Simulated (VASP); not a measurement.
Write the native input for VASP 6.6.1 that does the following.

```
Task                   : relaxation of the atoms
Functional             : PBEsol
Potentials or basis    : VASP PAW PBE potentials, release 64 (Ga_d, As)
Cutoff                 : 450 eV
k mesh                 : 10 × 10 × 10
Occupations            : gaussian, width 0.02 eV
Spin                   : no spin polarisation
Dipole correction      : no
Further INCAR settings : ALGO = Normal; EDIFF = 1e-07; IBRION = 2; EDIFFG = -0.002; NSW = 60
```

The structure of GaAs lies in POSCAR:

```
GaAs
1.0
    0.0223259326      2.8237427595      2.8014168268
    2.8237427595      0.0223259326      2.8014168268
    2.8460686921      2.8460686921      0.0000000000
Ga As
1 1
Direct
    0.0011694798      0.0011694798     -0.0011694798
    0.2488305202      0.2488305202      0.2511694798
```

This cell differs from its parent crystal: strained cell.

One way to write it, as run:

INCAR

```
SYSTEM = GaAs
PREC = Accurate
ENCUT = 450
EDIFF = 1E-7
ISMEAR = 0
SIGMA = 0.02
LREAL = .False.
LASPH = .True.
NELM = 120
ALGO = Normal
ISIF = 2
LWAVE = .False.
LCHARG = .False.
GGA = PS
IBRION = 2
NSW = 60
EDIFFG = -0.002
GGA_COMPAT = .False.
NELMIN = 4
```

KPOINTS

```
regular mesh
0
Gamma
  10 10 10
  0 0 0
```

Potentials or basis: VASP PAW PBE potentials, release 64 (Ga_d, As).

Run with:

```console
$ cat potpaw_PBE.64/Ga_d/POTCAR potpaw_PBE.64/As/POTCAR > POTCAR
$ mpirun -np 1 vasp_std > vasp.out
```

Results of the run:

```
Pressure after relaxing : 1.1 GPa
Band gap on the k mesh  : 0.49 eV
```

Caveat: the cell differs from its parent crystal (strained cell); the relaxation stopped at its first step, so nothing moved; the PAW data sets were made with another functional, which shifts forces and pressure a little.

It took 110 s on 1 thread of Intel Xeon 8259CL, with other jobs on the host, peak memory 0.22 GiB.
